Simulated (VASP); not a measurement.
# WC (P-6m2) in VASP: further runs, part 2 of 2

VASP 6.6.1. Earlier steps stand in the parts before.

## Step 4: Vibrations by perturbation theory, PBEsol (10.44 Å³/atom)

This run uses another cell than the first one, of 10.44 Å³/atom.

The input, INCAR:

```
ALGO     = Normal         # electronic algorithm
EDIFF    = 1E-8           # SCF threshold, eV
ENCUT    = 520            # plane-wave cutoff, eV
GGA      = PS             # functional
IBRION   = 8              # ionic algorithm
ISIF     = 2              # what is computed and relaxed
ISMEAR   = -1             # smearing method
LASPH    = T              # aspherical terms in the spheres
LCHARG   = F              # write CHGCAR
LREAL    = F              # projectors in reciprocal space
LWAVE    = F              # write WAVECAR
NBANDS   = 16             # bands
NELM     = 60             # most SCF steps
NSW      = 1              # ionic steps
PREC     = Accurate       # precision mode
SIGMA    = 0.1            # smearing width, eV
```

The input, KPOINTS:

```
k-points
0
Gamma
  16 16 14
```

The input, POSCAR:

```
WC
1.0
    2.9133020797      0.0000000000      0.0000000000
   -1.4566510399      2.5229936099      0.0000000000
    0.0000000000      0.0000000000      2.8412496227
W C
1 1
Direct
    0.0000000000      0.0000000000      0.0000000000
    0.6666666667      0.3333333333      0.5000000000
```

Potentials or basis: VASP PAW PBE potentials, release 64 (W_sv, C).

Run with:

```console
cat potpaw_PBE.64/W_sv/POTCAR potpaw_PBE.64/C/POTCAR > POTCAR
mpirun -np 1 vasp_std > vasp.out
```

OUTCAR:

```text
EDIFF = 1E-8
   ENCUT = 520
   GGA = PS
   IBRION = 8
   ISIF = 2
   ISMEAR = -1
   LASPH = T
   LREAL = F
   NELM = 60
   NSW = 1
   PREC = Accurate

 ion  position               nearest neighbor table
   1  0.000  0.000  0.000-   2 2.20   2 2.20   2 2.20   2 2.20   2 2.20   2 2.20
   2  0.667  0.333  0.500-   1 2.20   1 2.20   1 2.20   1 2.20   1 2.20   1 2.20

  LATTYP: Found a hexagonal cell.
 ALAT       =     2.9133020797
 C/A-ratio  =     0.9752677700

  Lattice vectors:

 A1 = (   2.9133020797,   0.0000000000,   0.0000000000)
 A2 = (  -1.4566510399,   2.5229936099,   0.0000000000)
 A3 = (   0.0000000000,   0.0000000000,   2.8412496227)

Analysis of symmetry for initial positions (statically):
=====================================================================
 Subroutine PRICEL returns:
 Original cell was already a primitive cell.

 Routine SETGRP: Setting up the symmetry group for a
 hexagonal supercell.

 Subroutine GETGRP returns: Found 12 space group operations
 (whereof 12 operations were pure point group operations)
 out of a pool of 24 trial point group operations.

The static configuration has the point symmetry D_3h.

Analysis of symmetry for dynamics (positions and initial velocities):
=====================================================================
 Subroutine PRICEL returns:
 Original cell was already a primitive cell.

 Routine SETGRP: Setting up the symmetry group for a
 hexagonal supercell.

 Subroutine GETGRP returns: Found 12 space group operations
 (whereof 12 operations were pure point group operations)
 out of a pool of 24 trial point group operations.

[... 639 lines left out ...]
    total drift:                                0.000000     -0.000000      0.000000

  FREE ENERGIE OF THE ION-ELECTRON SYSTEM (eV)
  ---------------------------------------------------
  free  energy   TOTEN  =       -23.9015765513 eV

  energy  without entropy=      -23.8917252313  energy(sigma->0) =      -23.89665089

[... ionic steps 2 to 3 ...]

--------------------------------------- Ionic step        4  -------------------------------------------

------------------------ aborting loop because EDIFF is reached ----------------------------------------
[... 11 lines left out ...]
[... ionic steps 8 to 8 ...]

--------------------------------------- Ionic step        9  -------------------------------------------

 Free energy of the ion-electron system (eV)
  ---------------------------------------------------
  ---------------------------------------------------
  free energy    TOTEN  =        -0.12097897 eV

  energy without entropy =       -0.12097897

------------------------ aborting loop because EDIFF is reached ----------------------------------------

 INTERNAL STRAIN TENSOR  FOR ION    2  DIRECTION 3   (eV/Angst):
 -----------------------------------------------------------------------------
     0.01340 -0.00000  0.00000
     0.00000  0.01340  0.00000
     0.00000  0.00000 -0.02042

 INTERNAL STRAIN TENSOR FOR ION    2 for displacements in x,y,z  (eV/Angst):
          X           Y           Z          XY          YZ          ZX
  --------------------------------------------------------------------------------
  x     0.00000    -0.00000     0.00000    -5.13700     0.00000     0.00000
  y    -5.13700     5.13700     0.00000    -0.00000     0.00000     0.00000
  z     0.00000     0.00000     0.00000    -0.00000     0.00000     0.00000

 SECOND DERIVATIVES (NOT SYMMETRIZED)
 ------------------------------------
               1X          1Y          1Z          2X          2Y          2Z
  1X   -15.323699    0.000000    0.000000   15.323699   -0.000000    0.000000
  1Y     0.000000  -15.323699    0.000000   -0.000000   15.323699    0.000000
  1Z     0.000000    0.000000  -13.659811   -0.000000    0.000000   13.659811
  2X    15.322481   -0.000000    0.000000  -15.322481    0.000000    0.000000
  2Y    -0.000000   15.322481    0.000000    0.000000  -15.322481    0.000000
  2Z     0.000000    0.000000   13.658390   -0.000000    0.000000  -13.658390

 Eigenvectors and eigenvalues of the dynamical matrix
 ----------------------------------------------------

   1 f  =   18.225058 THz   114.511416 2PiTHz  607.922493 cm-1    75.372749 meV
             X         Y         Z           dx          dy          dz
      0.000000  0.000000  0.000000    -0.202911    0.141971    0.000000
      1.456651  0.840998  1.420625     0.793835   -0.555425    0.000000
[... 21 lines left out ...]
   6 f/i=    0.000215 THz     0.001350 2PiTHz    0.007165 cm-1     0.000888 meV
             X         Y         Z           dx          dy          dz
      0.000000  0.000000  0.000000    -0.000000   -0.000000   -0.968850
      1.456651  0.840998  1.420625    -0.000000   -0.000000   -0.247649

--------------------------------------------------------------------------------------------------------

 ELASTIC MODULI CONTR FROM IONIC RELAXATION (kBar)
 Direction    XX          YY          ZZ          XY          YZ          ZX
 --------------------------------------------------------------------------------
 XX        -104.8734    104.8734     -0.0000      0.0000      0.0000     -0.0000
 YY         104.8734   -104.8734     -0.0000      0.0000      0.0000      0.0000
 ZZ          -0.0000     -0.0000     -0.0000      0.0000      0.0000     -0.0000
 XY           0.0000      0.0000      0.0000   -104.8734      0.0000      0.0000
 YZ           0.0000      0.0000      0.0000      0.0000      0.0000      0.0000
 ZX          -0.0000      0.0000     -0.0000      0.0000      0.0000     -0.0000
 --------------------------------------------------------------------------------
```

OSZICAR:

```text
N       E                     dE             d eps       ncg     rms          rms(c)
DAV:   1     0.108304159070E+03    0.10830E+03   -0.93649E+03  7704   0.125E+03
DAV:   2    -0.236669576771E+02   -0.13197E+03   -0.12760E+03  9104   0.337E+02
DAV:   3    -0.267940870742E+02   -0.31271E+01   -0.31158E+01  8568   0.493E+01
DAV:   4    -0.268103784382E+02   -0.16291E-01   -0.16290E-01  9976   0.400E+00
[... 75 lines left out ...]
RMM:   7    -0.120978710170E+00    0.23518E-05   -0.47316E-08 21158   0.133E-03    0.201E-04
RMM:   8    -0.120979092128E+00   -0.38196E-06   -0.28848E-08 22467   0.452E-04    0.729E-05
RMM:   9    -0.120979179462E+00   -0.87334E-07    0.97220E-09 21708   0.117E-04    0.170E-05
RMM:  10    -0.120978964475E+00    0.21499E-06    0.96467E-09 22233   0.464E-05    0.291E-06
RMM:  11    -0.120978967269E+00   -0.27937E-08    0.11575E-09 22348   0.129E-05    0.716E-07
 Linear response finished
```

stdout:

```text
POSCAR found type information on POSCAR W C
 POSCAR found :  2 types and       2 ions
 scaLAPACK will be used
 -----------------------------------------------------------------------------
|                                                                             |
|                                                                             |
|     You enforced a specific xc type in the INCAR file but a different       |
|     I HOPE YOU KNOW WHAT YOU ARE DOING!                                     |
|                                                                             |
 -----------------------------------------------------------------------------

 LDA part: xc-table for (Slater+PW92), standard interpolation
 POSCAR, INCAR and KPOINTS ok, starting setup
 FFT: planning ... GRIDC
 FFT: planning ... GRID_SOFT
 FFT: planning ... GRID
 WAVECAR not read
 entering main loop
 Linear response reoptimize wavefunctions to high precision
 Linear response DOF=           4
 Linear response progress:
 first order change of Fermi-energy  -0.58457E-04
 force on displaced ion       1 direction 1 : -15.324   0.001   0.000
 Linear response progress:
 first order change of Fermi-energy  -0.70676E-03
 force on displaced ion       1 direction 3 :  -0.000   0.000 -13.660
 Linear response progress:
 first order change of Fermi-energy   0.30653E-05
 force on displaced ion       2 direction 1 : -15.322   0.002   0.000
 Linear response progress:
 first order change of Fermi-energy   0.35388E-03
 force on displaced ion       2 direction 3 :  -0.000   0.000 -13.658
 Linear response finished
```

Wall time 27 min (1 thread of Intel Xeon 8259CL, shared host); peak memory 0.77 GiB.

Results:

```
Highest phonon frequency at Γ : 608 cm⁻¹
```

Phonon frequencies in cm⁻¹ (negative: imaginary):
```tsv
q point	frequencies
(0.000, 0.000, 0.000)	0 0 0 574 608 608
```

Caveat: the cell stands under pressure or tension, which shifts response properties; the PAW data sets were made with another functional, which shifts forces and pressure a little; spin-orbit coupling is left out, which moves the levels of the heavy elements.
